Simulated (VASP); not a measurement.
# Ni3Sn4 (C2/m) in VASP: single point with LDA

Aim: the single point of Ni3Sn4 with LDA.

Program: VASP 6.6.1. These are calculated values, not measurements. Logs are shortened: lines on timing, memory, paths and dates and some standing lists are left out, and cuts for length are marked.

### Step 1. The cell of the first run

Symmetry: C2/m, No. 12, monoclinic system. Conventional cell: a = 11.622 Å, b = 3.865 Å, c = 5.000 Å, α = 90.00°, β = 105.99°, γ = 90.00°. Within 3.2 Å of Ni (site symmetry 2/m) lie 6 Sn at 2.42 to 2.48 Å and 2 Ni at 2.60 Å. Within 3.3 Å of Ni (site symmetry m) lie 3 Ni at 2.53 to 2.60 Å and 7 Sn at 2.53 to 2.62 Å. Sn (site symmetry m) has 5 Ni at 2.48 to 2.62 Å and 7 Sn at 2.81 to 3.32 Å within 3.4 Å. Sn (site symmetry m) has 5 Ni at 2.42 to 2.57 Å and 7 Sn at 2.98 to 3.32 Å within 3.4 Å.

### Step 2. Single point, LDA (15.42 Å³/atom)

INCAR reads:

```
ALGO = Normal
EDIFF = 1E-6
ENCUT = 600
GGA_COMPAT = False
ISIF = 2
ISMEAR = 0
LASPH = True
LCHARG = False
LREAL = False
LWAVE = False
NBANDS = 52
NELM = 120
PREC = Accurate
SIGMA = 0.1
```

KPOINTS reads:

```
k-points
0
Gamma
  10 10 8
```

POSCAR reads:

```
Ni3Sn4
1.0
    5.8108549859     -1.9326679781     -0.0571325758
    5.8108549859      1.9326679781     -0.0571325758
   -1.3296095297      0.0000000000      4.8199480071
Ni Sn
3 4
Direct
    0.0000000000      0.0000000000      0.0000000000
    0.7842724595      0.7842724595      0.6661853295
    0.2157275405      0.2157275405      0.3338146705
    0.5710323044      0.5710323044      0.3140994381
    0.4289676956      0.4289676956      0.6859005619
    0.8297042094      0.8297042094      0.1916320757
    0.1702957906      0.1702957906      0.8083679243
```

Potentials or basis: VASP PAW LDA potentials, release 64 (Ni, Sn_d).

The run is started by

```bash
$ cat potpaw_LDA.64/Ni/POTCAR potpaw_LDA.64/Sn_d/POTCAR > POTCAR
$ mpirun -np 1 vasp_std > vasp.out
```

OUTCAR:

```text
EDIFF = 1E-6
   ENCUT = 600
   ISIF = 2
   ISMEAR = 0
   LASPH = True
   LREAL = False
   NELM = 120
   PREC = Accurate

 ion  position               nearest neighbor table
   1  0.000  0.000  0.000-   6 2.42   7 2.42   4 2.48   4 2.48   5 2.48   5 2.48   2 2.60   3 2.60

   2  0.784  0.784  0.666-   3 2.53   3 2.53   6 2.53   5 2.55   5 2.55   7 2.55   7 2.55   6 2.57
                             1 2.60   4 2.62
   3  0.216  0.216  0.334-   2 2.53   2 2.53   7 2.53   4 2.55   4 2.55   6 2.55   6 2.55   7 2.57
                             1 2.60   5 2.62
   4  0.571  0.571  0.314-   1 2.48   1 2.48   3 2.55   3 2.55   2 2.62   5 2.81   7 3.10   7 3.10
                             5 3.12   6 3.23   6 3.32   6 3.32   7 3.61   7 3.61
   5  0.429  0.429  0.686-   1 2.48   1 2.48   2 2.55   2 2.55   3 2.62   4 2.81   6 3.10   6 3.10
                             4 3.12   7 3.23   7 3.32   7 3.32   6 3.61   6 3.61
   6  0.830  0.830  0.192-   1 2.42   2 2.53   3 2.55   3 2.55   2 2.57   7 2.98   7 2.98   5 3.10
                             5 3.10   4 3.23   4 3.32   4 3.32   5 3.61   5 3.61
   7  0.170  0.170  0.808-   1 2.42   3 2.53   2 2.55   2 2.55   3 2.57   6 2.98   6 2.98   4 3.10
                             4 3.10   5 3.23   5 3.32   5 3.32   4 3.61   4 3.61

  LATTYP: Found a base centered monoclinic cell.
 ALAT       =    11.6222716882
 B/A-ratio  =     0.3325800721
 C/A-ratio  =     0.4302064315
 COS(beta)  =    -0.2753879030

  Lattice vectors:

 A1 = (   5.8108549859,  -1.9326679781,  -0.0571325758)
 A2 = (   5.8108549859,   1.9326679781,  -0.0571325758)
 A3 = (  -1.3296095297,   0.0000000000,   4.8199480071)

Analysis of symmetry for initial positions (statically):
=====================================================================
 Subroutine PRICEL returns:
 Original cell was already a primitive cell.

 Routine SETGRP: Setting up the symmetry group for a
 base centered monoclinic supercell.

 Subroutine GETGRP returns: Found  4 space group operations
 (whereof  4 operations were pure point group operations)
 out of a pool of  4 trial point group operations.

The static configuration has the point symmetry C_2h.

Analysis of symmetry for dynamics (positions and initial velocities):
=====================================================================
 Subroutine PRICEL returns:
 Original cell was already a primitive cell.

 Routine SETGRP: Setting up the symmetry group for a
 base centered monoclinic supercell.

 Subroutine GETGRP returns: Found  4 space group operations
 (whereof  4 operations were pure point group operations)
 out of a pool of  4 trial point group operations.

The dynamic configuration has the point symmetry C_2h.

 Subroutine INISYM returns: Found  4 space group operations
 (whereof  4 operations are pure point group operations),
 and found     1 'primitive' translations
[... 116 lines left out ...]
   NELECT =      86.0000    total number of electrons
   NUPDOWN=      -1.0000    fix difference up-down
   EMIN   =  10.00;   EMAX   =-10.00  energy-range for DOS
   EFERMI =   0.00;   METHOD = LEGACY
   ISMEAR =     0;   SIGMA  =   0.10  broadening in eV -4-tet -1-fermi 0-gaus
   EFERMI_NEDOS =   21; number of points for ismear=-14 and -15
   IALGO  =     38    algorithm
   IMIX   =      4    mixing-type and parameters
     AMIX     =   0.40;   BMIX     =  1.00
     AMIX_MAG =   1.60;   BMIX_MAG =  1.00
  volume/ion in A,a.u.               =      15.42       104.09
  Fermi-wavevector in a.u.,A,eV,Ry     =   1.517554  2.867762 31.333828  2.302971
  Thomas-Fermi vector in A             =   2.626794
   LORBIT       =      0    0 simple, 1 ext, 2 COOP (PROOUT), +10 PAW based schemes
   GGA     = CA    functional components
   LHFCALC =     F    Hartree Fock is set to
   AEXX    =    0.0000 exact exchange contribution
   IVDW    =     0    specifies the selected vdW correction
   LEPSILON=     F    determine dielectric tensor
   LRPA    =     F    only Hartree local field effects (RPA)
 non-spin polarized calculation
 Gauss-broadening in eV      SIGMA  =   0.10
  energy-cutoff  :      600.00
  volume of cell :      107.97
 maximum number of plane-waves:      3627
 NGX is ok and might be reduce to    50
   NGX = 25   NGY = 25   NGZ = 19

 number of electron      86.0000003 magnetization

 Free energy of the ion-electron system (eV)
  ---------------------------------------------------
  ext. energy  EPLUGINS =         0.00000000
  ---------------------------------------------------
  free energy    TOTEN  =       -39.31336727 eV

  energy without entropy =      -39.30114716  energy(sigma->0) =      -39.30725722

 E-fermi :  11.7135     XC(G=0): -12.7114

 val. band max:       11.7133739184   @ k =   0.5000   0.3000   0.1250
 cond. band min:      11.7137877517   @ k =  -0.1000   0.0000   0.3750
 fundamental gap:      0.0004138333
 Fermi energy:        11.7135059650

 k-point     1 :       0.0000    0.0000    0.0000
  band No.  band energies     occupation
      1      -9.9407      2.00000
      2      -9.8716      2.00000
      3      -9.8396      2.00000
      4      -9.7983      2.00000
      5      -9.7947      2.00000
      6      -9.7690      2.00000
[... 1309 lines left out ...]
     51      16.5926      0.00000
     52      17.5517      0.00000

 [... further k-points ...]

------------------------ aborting loop because EDIFF is reached ----------------------------------------

  FORCE on cell =-STRESS in cart. coord.  units (eV):
  Direction    XX          YY          ZZ          XY          YZ          ZX
  --------------------------------------------------------------------------------------
  -------------------------------------------------------------------------------------
  Total       10.2138843     10.1727634     10.1667563      0.0000000      0.0000000      0.0070174
  in kB      151.5693478    150.9591322    150.8699899      0.0000000      0.0000000      0.1041355
  external PRESSURE =     151.1328233 kB  Pullay stress =       0.0000000 kB

 VOLUME and BASIS-vectors are now :
 -----------------------------------------------------------------------------
  energy-cutoff  :      600.00
  volume of cell :      107.97
      direct lattice vectors                 reciprocal lattice vectors
     5.810854986 -1.932667978 -0.057132576     0.086279868 -0.258709724  0.023800783
     5.810854986  1.932667978 -0.057132576     0.086279868  0.258709724  0.023800783
    -1.329609530  0.000000000  4.819948007     0.002045413  0.000000000  0.208035356

 POSITION                                       TOTAL-FORCE (eV/Angst)
 -----------------------------------------------------------------------------------
      0.00000      0.00000      0.00000         0.000000     -0.000000     -0.000000
      8.22882      0.00000      3.12136         0.001854      0.000000     -0.001451
      2.06328      0.00000      1.58432        -0.001854      0.000000      0.001451
      6.21874      0.00000      1.44869        -0.001594      0.000000      0.002660
      4.07336      0.00000      3.25699         0.001594      0.000000     -0.002660
      9.38779      0.00000      0.82885         0.011514      0.000000      0.003686
      0.90431      0.00000      3.87683        -0.011514      0.000000     -0.003686
 -----------------------------------------------------------------------------------
    total drift:                                0.000000     -0.000000     -0.000000

  FREE ENERGIE OF THE ION-ELECTRON SYSTEM (eV)
  ---------------------------------------------------
  free  energy   TOTEN  =       -39.3133672740 eV

  energy  without entropy=      -39.3011471568  energy(sigma->0) =      -39.30725722
```

stdout:

```text
POSCAR found type information on POSCAR NiSn
 POSCAR found :  2 types and       7 ions
 scaLAPACK will be used
 LDA part: xc-table for (Slater(with rela. corr.)+CA(PZ))
 , standard interpolation
 POSCAR, INCAR and KPOINTS ok, starting setup
 FFT: planning ... GRIDC
 FFT: planning ... GRID_SOFT
 FFT: planning ... GRID
 WAVECAR not read
 entering main loop
```

It took 64 min on 1 thread of Intel Xeon 8259CL, shared host; peak memory 1.1 GiB.

Results:

| Property | Result |
| --- | --- |
| Free energy | -39.3134 eV |
| Pressure | 15.1 GPa |
| Largest force | 0.012 eV/Å |
| Band gap on the k mesh | zero (bands 43 and 44 overlap by 2.44 eV) |

Forces in eV/Å, atoms in the order of the input:
```
Ni   0.000  0.000  0.000
Ni   0.002  0.000 -0.001
Ni  -0.002  0.000  0.001
Sn  -0.002  0.000  0.003
Sn   0.002  0.000 -0.003
Sn   0.012  0.000  0.004
Sn  -0.012  0.000 -0.004
```

Caveat: the cell stands under pressure; spin-orbit coupling is left out, which moves the levels of the heavy elements.
